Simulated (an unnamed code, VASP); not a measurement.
One calculation of GaSb, two programs

```
Ga Sb
1.0
     3.10692   -3.10692    0.00000
     3.10692    0.00000   -3.10692
     6.35818    6.35818    6.35818
Ga Sb
3 3
Cartesian
  8.0264 1.8126 4.9195
  4.9195 1.8126 1.8126
  4.9195 -1.2943 -1.2943
  9.5799 3.3660 3.3660
  9.5799 0.2591 0.2591
  3.3660 0.2591 0.2591
```

Alike in both runs: task single point; functional PBE; k mesh 16 × 16 × 6; occupations gaussian, width 0.15 eV; no spin polarisation.

|  | VASP | unnamed code |
| --- | --- | --- |
| version | VASP 6.6.1 | unnamed code |
| potentials or method | VASP PAW PBE potentials, release 64 (Ga_d, Sb) | scalar-relativistic, plane waves, PAW |
| plane-wave cutoff (eV) | 500 | 420 |
| valence electrons in the cell | 54 | 84 |

|  | VASP | unnamed code | unnamed code less VASP |
| --- | --- | --- | --- |
| gap on the k mesh at the Fermi level (eV) | none | none | - |
| pressure (GPa) | -0.6 | -0.7 | -0.06 |
| traceless stress, the component that is largest in VASP (GPa) | -0.63 | -0.63 | +0.003 |
| rms of the force components (eV/Å) | 0.238 | 0.236 | -0.0021 |

Atom by atom the forces differ by 0.002 eV/Å (rms over components). A gap of «none» marks a metal or a gap that the smearing closes. The functional is the same, so the differences come from potentials, cutoffs and numerics. VASP's potentials hold 54 valence electrons a cell and the unnamed code's 84, so a difference there can come from the potentials and not from the codes.

Neither program's run includes spin-orbit coupling.

How long it took:

|  | VASP | unnamed code |
| --- | --- | --- |
| wall time | not given | 72 s |
| run on | 1 core | 2 threads |
| processor | Intel Xeon 8259CL | AMD EPYC 7B13 (Zen 3) |
| launch command | `mpirun -np 1 vasp_std > vasp.out` | `dft run input.yaml --threads 2 --pin off --max-ram 5120MiB --backend cpu --events-out ev --progress --plain --runs-dir out` |

Each time is that of a single run on a host shared with other jobs, which can slow it. A run may also have computed things that aren't shown. The unnamed code was a development build.
